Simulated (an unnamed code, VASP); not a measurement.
**Cs: VASP beside the unnamed code**

```
Cs
1.0
    -3.02250    2.90916    3.02250
     3.02250   -2.90916    3.02250
     3.02250    2.90916   -3.02250
Cs
1
Direct
  0.00000 0.00000 0.00000
```

Change from the starting cell: strain -0.0375 x Voigt [0, 1, 0, 0, 0, 0], atoms carried along.

Alike in both runs: task single point; functional PBE; k mesh 12 × 12 × 12; occupations gaussian, width 0.15 eV; no spin polarisation.

|  | VASP | unnamed code |
| --- | --- | --- |
| version | VASP 6.6.1 | unnamed code |
| potentials or method | VASP PAW PBE potentials, release 64 (Cs_sv) | scalar-relativistic, plane waves, PAW |
| plane-wave cutoff (eV) | 520 | 420 |
| valence electrons in the cell | 9 | 9 |

```csv
,VASP,unnamed code,unnamed code less VASP
gap on the k mesh at the Fermi level (eV),none,none,-
pressure (GPa),0.2,0.2,+0.01
```

A gap of «none» marks a metal or a gap that the smearing closes.

Neither program's run includes spin-orbit coupling.
